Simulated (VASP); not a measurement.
# NdMo (Fm-3m) in VASP: a series of runs, part 2 of 2

VASP 6.6.1. The steps go on from the part before.

### Step 3. Single point, PBE

This run uses another cell than the first one, of 25.81 Å³/atom.

Contents of INCAR:

```
  PREC = Accurate
  ENCUT = 500
  EDIFF = 1E-6
  ISMEAR = 0
  SIGMA = 0.2
  LREAL = F
  LASPH = T
  NELM = 200
  ALGO = Normal
  ISIF = 2
  LWAVE = F
  LCHARG = T
  GGA = PE
  LELF = T
  LVHAR = T
  NBANDS = 20
  GGA_COMPAT = F
  LMAXMIX = 6
```

Contents of KPOINTS:

```
Automatic mesh
0
Gamma
  6 6 6
```

Contents of POSCAR:

```
NdMo
1.0
    0.0000000000      2.9551299300      2.9551299300
    2.9551299300      0.0000000000      2.9551299300
    2.9551299300      2.9551299300      0.0000000000
Nd Mo
1 1
Direct
    0.0000000000      0.0000000000      0.0000000000
    0.5000000000      0.5000000000      0.5000000000
```

Potentials or basis: VASP PAW PBE potentials, release 64 (Nd_3, Mo_sv), 4f in core.

Run with:

```
$ cat potpaw_PBE.64/Nd_3/POTCAR potpaw_PBE.64/Mo_sv/POTCAR > POTCAR
$ mpirun -np 1 vasp_std > vasp.out
```

OUTCAR:

```text
PREC = Accurate
   ENCUT = 500
   EDIFF = 1E-6
   ISMEAR = 0
   LREAL = F
   LASPH = T
   NELM = 200
   ISIF = 2
   GGA = PE

 ion  position               nearest neighbor table
   1  0.000  0.000  0.000-   2 2.96   2 2.96   2 2.96   2 2.96   2 2.96   2 2.96
   2  0.500  0.500  0.500-   1 2.96   1 2.96   1 2.96   1 2.96   1 2.96   1 2.96

  LATTYP: Found a face centered cubic cell.
 ALAT       =     5.9102598600

  Lattice vectors:

 A1 = (   0.0000000000,   2.9551299300,   2.9551299300)
 A2 = (   2.9551299300,   0.0000000000,   2.9551299300)
 A3 = (   2.9551299300,   2.9551299300,   0.0000000000)

Analysis of symmetry for initial positions (statically):
=====================================================================
 Subroutine PRICEL returns:
 Original cell was already a primitive cell.

 Routine SETGRP: Setting up the symmetry group for a
 face centered cubic supercell.

 Subroutine GETGRP returns: Found 48 space group operations
 (whereof 48 operations were pure point group operations)
 out of a pool of 48 trial point group operations.

The static configuration has the point symmetry O_h .

Analysis of symmetry for dynamics (positions and initial velocities):
=====================================================================
 Subroutine PRICEL returns:
 Original cell was already a primitive cell.

 Routine SETGRP: Setting up the symmetry group for a
 face centered cubic supercell.

 Subroutine GETGRP returns: Found 48 space group operations
 (whereof 48 operations were pure point group operations)
 out of a pool of 48 trial point group operations.

The dynamic configuration has the point symmetry O_h .

 Subroutine INISYM returns: Found 48 space group operations
 (whereof 48 operations are pure point group operations),
 and found     1 'primitive' translations

----------------------------------------------------------------------------------------

                                     Primitive cell

  volume of cell :      51.6131

  direct lattice vectors                    reciprocal lattice vectors
     0.000000000  2.955129930  2.955129930    -0.169197298  0.169197298  0.169197298
     2.955129930  0.000000000  2.955129930     0.169197298 -0.169197298  0.169197298
     2.955129930  2.955129930  0.000000000     0.169197298  0.169197298 -0.169197298

  length of vectors
     4.179184826  4.179184826  4.179184826     0.293058317  0.293058317  0.293058317

  position of ions in fractional coordinates (direct lattice)
     0.000000000  0.000000000  0.000000000
     0.500000000  0.500000000  0.500000000

  ion indices of the primitive-cell ions
   primitive index   ion index
                 1           1
                 2           2

----------------------------------------------------------------------------------------

 KPOINTS: Automatic mesh

Automatic generation of k-mesh.
 Grid dimensions read from file:
 generate k-points for:    6    6    6

 Generating k-lattice:

  Cartesian coordinates                     Fractional coordinates (reciprocal lattice)
    -0.028199550  0.028199550  0.028199550     0.166666667  0.000000000  0.000000000
     0.028199550 -0.028199550  0.028199550     0.000000000  0.166666667  0.000000000
     0.028199550  0.028199550 -0.028199550     0.000000000  0.000000000  0.166666667

  Length of vectors
     0.048843053  0.048843053  0.048843053

  Shift w.r.t. Gamma in fractional coordinates (k-lattice)
     0.000000000  0.000000000  0.000000000

 Subroutine IBZKPT returns following result:
 ===========================================

 Found     16 irreducible k-points:

 Following reciprocal coordinates:
            Coordinates               Weight
  0.000000  0.000000  0.000000      1.000000
  0.166667  0.000000  0.000000      8.000000
  0.333333  0.000000  0.000000      8.000000
  0.500000  0.000000  0.000000      4.000000
  0.166667  0.166667  0.000000      6.000000
  0.333333  0.166667  0.000000     24.000000
[... 8 lines left out ...]
 -0.333333  0.333333  0.166667     24.000000
 -0.333333  0.500000  0.166667     12.000000
   k-points           NKPTS =     16   k-points in BZ     NKDIM =     16   number of bands    NBANDS=     20
   number of dos      NEDOS =    301   number of ions     NIONS =      2
   total plane-waves  NPLWV =  27000
   dimension x,y,z NGX =    30 NGY =   30 NGZ =   30
   dimension x,y,z NGXF=    60 NGYF=   60 NGZF=   60
   ions per type =               1   1
   NGX,Y,Z   is equivalent  to a cutoff of  11.93, 11.93, 11.93 a.u.
   NGXF,Y,Z  is equivalent  to a cutoff of  23.87, 23.87, 23.87 a.u.
 SYSTEM =  unknown system
   PREC   = accura    normal or accurate (medium, high low for compatibility)
   ISTART =      0    job   : 0-new  1-cont  2-samecut
   ICHARG =      2    charge: 1-file 2-atom 10-const
   ISPIN  =      1    spin polarized calculation?
   LNONCOLLINEAR =      F non collinear calculations
   LSORBIT =      F    spin-orbit coupling
   LASPH  =      T    aspherical Exc in radial PAW
   ENCUT  =  500.0 eV  36.75 Ry    6.06 a.u.   7.62  7.62  7.62*2*pi/ulx,y,z
   NELM   =    200;   NELMIN=  2; NELMDL= -5     # of ELM steps
   EDIFF  = 0.1E-05   stopping-criterion for ELM
   LREAL  =      F    real-space projection
   EDIFFG = 0.1E-04   stopping-criterion for IOM
   NSW    =      0    number of steps for IOM
   IBRION =     -1    ionic relax: 0-MD 1-quasi-New 2-CG
   NFREE  =      0    steps in history (QN), initial steepest desc. (CG)
   ISIF   =      2    stress and relaxation
   ISYM   =      2    0-nonsym 1-usesym 2-fastsym
   POTIM  = 0.5000    time-step for ionic-motion
   TEBEG  =    0.0;   TEEND  =   0.0 temperature during run
   PSTRESS=    0.0 pullay stress
   NELECT =      25.0000    total number of electrons
   NUPDOWN=      -1.0000    fix difference up-down
   EMIN   =  10.00;   EMAX   =-10.00  energy-range for DOS
   EFERMI =   0.00;   METHOD = LEGACY
   ISMEAR =     0;   SIGMA  =   0.20  broadening in eV -4-tet -1-fermi 0-gaus
   EFERMI_NEDOS =   21; number of points for ismear=-14 and -15
   IALGO  =     38    algorithm
   IMIX   =      4    mixing-type and parameters
     AMIX     =   0.40;   BMIX     =  1.00
     AMIX_MAG =   1.60;   BMIX_MAG =  1.00
  volume/ion in A,a.u.               =      25.81       174.15
  Fermi-wavevector in a.u.,A,eV,Ry     =   1.285686  2.429594 22.490274  1.652989
  Thomas-Fermi vector in A             =   2.417805
   LORBIT       =      0    0 simple, 1 ext, 2 COOP (PROOUT), +10 PAW based schemes
   GGA     = PE    functional components
   LHFCALC =     F    Hartree Fock is set to
   AEXX    =    0.0000 exact exchange contribution
   IVDW    =     0    specifies the selected vdW correction
   LEPSILON=     F    determine dielectric tensor
   LRPA    =     F    only Hartree local field effects (RPA)
 non-spin polarized calculation
 Gauss-broadening in eV      SIGMA  =   0.20
  energy-cutoff  :      500.00
  volume of cell :       51.61
 maximum number of plane-waves:      1363
   NGX = 15   NGY = 15   NGZ = 15

 number of electron      25.0000001 magnetization

 Free energy of the ion-electron system (eV)
  ---------------------------------------------------
  ext. energy  EPLUGINS =         0.00000000
  ---------------------------------------------------
  free energy    TOTEN  =       -12.74126569 eV

  energy without entropy =      -12.67144829  energy(sigma->0) =      -12.70635699

 E-fermi :   5.2960     XC(G=0): -10.7545

 val. band max:        5.2897599546   @ k =   0.5000   0.3333   0.1667
 cond. band min:       5.4564082366   @ k =   0.5000   0.3333   0.1667
 fundamental gap:      0.1666482820
 Fermi energy:         5.2960220700

 k-point     1 :       0.0000    0.0000    0.0000
  band No.  band energies     occupation
      1     -54.9610      2.00000
      2     -31.4378      2.00000
      3     -29.1060      2.00000
      4     -29.1060      2.00000
      5     -29.1060      2.00000
      6     -12.5398      2.00000
[... 12 lines left out ...]
     19      13.2336      0.00000
     20      13.2336      0.00000
[... 323 lines left out ...]
 k-point    16 :      -0.3333    0.5000    0.1667
  band No.  band energies     occupation
      1     -54.9593      2.00000
      2     -31.4220      2.00000
      3     -29.1282      2.00000
      4     -29.1207      2.00000
      5     -29.0957      2.00000
      6     -12.7909      2.00000
[... 12 lines left out ...]
     19      11.0469      0.00000
     20      11.6091      0.00000

------------------------ aborting loop because EDIFF is reached ----------------------------------------

  FORCE on cell =-STRESS in cart. coord.  units (eV):
  Direction    XX          YY          ZZ          XY          YZ          ZX
  --------------------------------------------------------------------------------------
  -------------------------------------------------------------------------------------
  Total       -0.0983735     -0.0983735     -0.0983735      0.0000000     -0.0000000      0.0000000
  in kB       -3.0537178     -3.0537178     -3.0537178      0.0000000     -0.0000000      0.0000000
  external PRESSURE =      -3.0537178 kB  Pullay stress =       0.0000000 kB

 VOLUME and BASIS-vectors are now :
 -----------------------------------------------------------------------------
  energy-cutoff  :      500.00
  volume of cell :       51.61
      direct lattice vectors                 reciprocal lattice vectors
     0.000000000  2.955129930  2.955129930    -0.169197298  0.169197298  0.169197298
     2.955129930  0.000000000  2.955129930     0.169197298 -0.169197298  0.169197298
     2.955129930  2.955129930  0.000000000     0.169197298  0.169197298 -0.169197298

 POSITION                                       TOTAL-FORCE (eV/Angst)
 -----------------------------------------------------------------------------------
      0.00000      0.00000      0.00000         0.000000      0.000000      0.000000
      2.95513      2.95513      2.95513        -0.000000     -0.000000     -0.000000
 -----------------------------------------------------------------------------------
    total drift:                                0.000000      0.000000      0.000000

  FREE ENERGIE OF THE ION-ELECTRON SYSTEM (eV)
  ---------------------------------------------------
  free  energy   TOTEN  =       -12.7412656858 eV

  energy  without entropy=      -12.6714482933  energy(sigma->0) =      -12.70635699
```

OSZICAR:

```text
N       E                     dE             d eps       ncg     rms          rms(c)
DAV:   1     0.221979729288E+03    0.22198E+03   -0.14001E+04   640   0.116E+03
DAV:   2    -0.677783567985E+01   -0.22876E+03   -0.22399E+03   744   0.346E+02
DAV:   3    -0.134229618322E+02   -0.66451E+01   -0.64919E+01   924   0.529E+01
DAV:   4    -0.136220940343E+02   -0.19913E+00   -0.19890E+00   796   0.759E+00
DAV:   5    -0.136241387716E+02   -0.20447E-02   -0.20447E-02   844   0.736E-01    0.988E+00
DAV:   6    -0.133156304216E+02    0.30851E+00   -0.14202E+01   664   0.152E+01    0.535E+00
DAV:   7    -0.127587889546E+02    0.55684E+00   -0.33914E+00   656   0.965E+00    0.286E+00
DAV:   8    -0.127413436792E+02    0.17445E-01   -0.97919E-02   876   0.211E+00    0.468E-01
DAV:   9    -0.127411624766E+02    0.18120E-03   -0.63392E-03   792   0.373E-01    0.232E-01
DAV:  10    -0.127412947450E+02   -0.13227E-03   -0.86553E-04   696   0.225E-01    0.545E-02
DAV:  11    -0.127412649030E+02    0.29842E-04   -0.13194E-04   700   0.808E-02    0.126E-02
DAV:  12    -0.127412656858E+02   -0.78289E-06   -0.52592E-06   792   0.116E-02
   1 F= -.12741266E+02 E0= -.12706357E+02  d E =-.698174E-01
```

Wall time 13 s (1 thread of Intel Xeon Platinum 8488C (Sapphire Rapids), shared host); peak memory 0.17 GiB.

Results:

```yaml
Free_energy: -12.7413 eV
Pressure: -0.3 GPa
Band_gap_on_the_k_mesh: zero (an odd number of electrons rules out a gap without spin polarisation)
```

Caveat: spin-orbit coupling is left out, which moves the levels of the heavy elements; the 4f electrons are frozen in the core, so they carry no moment and show no levels. Spin polarisation is off, so any magnetic state and its effect on volume and gap are missing.

### Step 4. Relaxation of cell and atoms, PBE

This run uses another cell than the first one, of 18.79 Å³/atom.

Contents of INCAR:

```
PREC = Accurate
ENCUT = 500
EDIFF = 1E-7
ISMEAR = 0
SIGMA = 0.2
LREAL = False
LASPH = True
NELM = 200
ALGO = Normal
ISIF = 3
LWAVE = False
LCHARG = False
GGA = PE
IBRION = 2
NSW = 36
EDIFFG = -0.08
GGA_COMPAT = False
NELMIN = 4
LMAXMIX = 6
```

Contents of KPOINTS:

```
regular mesh
0
Gamma
  6 6 6
```

Contents of POSCAR:

```
NdMo
1.0
    0.0000000000      2.6586345100      2.6586345100
    2.6586345100      0.0000000000      2.6586345100
    2.6586345100      2.6586345100      0.0000000000
Nd Mo
1 1
Direct
    0.5000000000      0.5000000000      0.5000000000
    0.0000000000      0.0000000000      0.0000000000
```

Run with:

```
$ cat potpaw_PBE.64/Nd_3/POTCAR potpaw_PBE.64/Mo_sv/POTCAR > POTCAR
$ mpirun -np 1 vasp_std > vasp.out
```

Run time: 28 s. Hardware: 1 thread of Intel Xeon Platinum 8488C (Sapphire Rapids), shared host; peak memory 0.17 GiB.

It converged, with:

```yaml
Free_energy: -12.7306 eV
Relaxed_volume: 25.63 Å³/atom
Relaxed_cell: a = 4.169 Å, b = 4.169 Å, c = 4.169 Å, α = 60.00°, β = 60.00°, γ = 60.00°
Space_group_after_relaxing_to_0.1_Å: Fm-3m (No. 225)
Energy_gained_by_relaxing: 581.6 meV/atom
Ionic_steps: 3
Pressure_after_relaxing: -0.1 GPa
Band_gap_on_the_k_mesh: zero (an odd number of electrons rules out a gap without spin polarisation)
```

The path:
```
step  energy change (eV)  largest force (eV/Å)  pressure (GPa)  volume (Å³)
   1              0.0000                0.0000           35.81        37.58
   2             -0.6333                0.0000           -9.74        65.37
   3             -1.1632                0.0000           -0.12        51.25
```

Final structure:
```xyz
2
Lattice="0.0000 2.9483 2.9483 2.9483 0.0000 2.9483 2.9483 2.9483 0.0000" Properties=species:S:1:pos:R:3 pbc="T T T"
Nd    2.9483    2.9483    2.9483
Mo    0.0000    0.0000    0.0000
```

Levels at points of the mesh, in eV from the Fermi level:
```tsv
k point	band 9	band 10	band 11	band 12	band 13	band 14	band 15	band 16
(0.00, 0.00, 0.00)	-4.17	-1.92	-1.92	-1.73	-1.73	-1.73	5.52	5.52
(0.50, 0.00, 0.00)	-1.37	-1.15	-0.02	-0.02	0.66	0.66	1.45	1.99
(0.50, 0.50, 0.00)	-3.02	-1.76	-1.22	-0.55	0.75	0.75	1.73	5.20
```

Caveat: the volume moved by over 15 % at a fixed basis, so the end points are rough; spin-orbit coupling is left out, which moves the levels of the heavy elements; the 4f electrons are frozen in the core, so they carry no moment and show no levels. Spin polarisation is off, so any magnetic state and its effect on volume and gap are missing.

### Step 5. Overview

| task | cell | gap on the mesh (eV) | pressure (GPa) |
| --- | --- | --- | --- |
| single point | a = 4.167 Å, angles 60.0°, 2 atoms | none | 0.2 |
| single point | a = 4.179 Å, angles 60.0°, 2 atoms | none | -0.3 |
| relaxation of cell and atoms | relaxed from a = 3.760 Å, angles 60.0°, 2 atoms | none | -0.1 |

Alike in all rows: level PBE; potentials or basis VASP PAW PBE potentials, release 64 (Nd_3, Mo_sv), 4f in core; no spin polarisation; k mesh 6 × 6 × 6; cutoff (eV) 500; smearing gaussian 0.2 eV.

Caveats: spin-orbit coupling is left out, which moves the levels of the heavy elements; the 4f electrons are frozen in the core, so they carry no moment and show no levels; the volume moved by over 15 % at a fixed basis, so the end points are rough (at least some runs).

Absolute energies hang on the potentials; compare differences alone.

The gap in the log of VASP goes by the Fermi energy; the results here count the filled bands.